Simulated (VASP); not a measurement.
YB6, 7 atoms in the cell. It takes space group Pm-3m (No. 221, cubic). Conventional cell: a = 4.221 Å, b = 4.221 Å, c = 4.221 Å, α = 90.00°, β = 90.00°, γ = 90.00°. Y (site symmetry m-3m) has 24 B at 3.10 Å and 6 Y at 4.22 Å within 4.3 Å. B (site symmetry 4mm) has 5 B at 1.69 to 1.79 Å within 2.2 Å. 

```yaml
Program: VASP 6.6.1
Task: relaxation of the atoms
Functional: r2SCAN
Potentials_or_basis: VASP PAW PBE potentials, release 64 (Y_sv, B)
Cutoff: 520 eV
k_mesh: 10 × 10 × 10
Occupations: gaussian, width 0.1 eV
Spin: no spin polarisation
Dipole_correction: no
Further_INCAR_settings: ALGO = Normal; EDIFF = 1e-06; IBRION = 2; EDIFFG = -0.01; NSW = 50
```

Potentials or basis: VASP PAW PBE potentials, release 64 (Y_sv, B).

The run is started by

```console
$ cat potpaw_PBE.64/Y_sv/POTCAR potpaw_PBE.64/B/POTCAR > POTCAR
$ cp INCAR.step1 INCAR
$ mpirun -np 4 vasp_std > vasp.out
$ cp INCAR.step2 INCAR
$ mpirun -np 4 vasp_std > vasp.out
```

Hardware: 4 MPI ranks on AMD EPYC 7R43 64-Core Processor (Zen 3), with other jobs on the host.

Estimate the wall time of this run.

Run time: 4.7 min on 4 MPI ranks on AMD EPYC 7R43 64-Core Processor (Zen 3), with other jobs on the host, peak memory 0.23 GiB a rank. Counts: k points 56, ion steps 3.
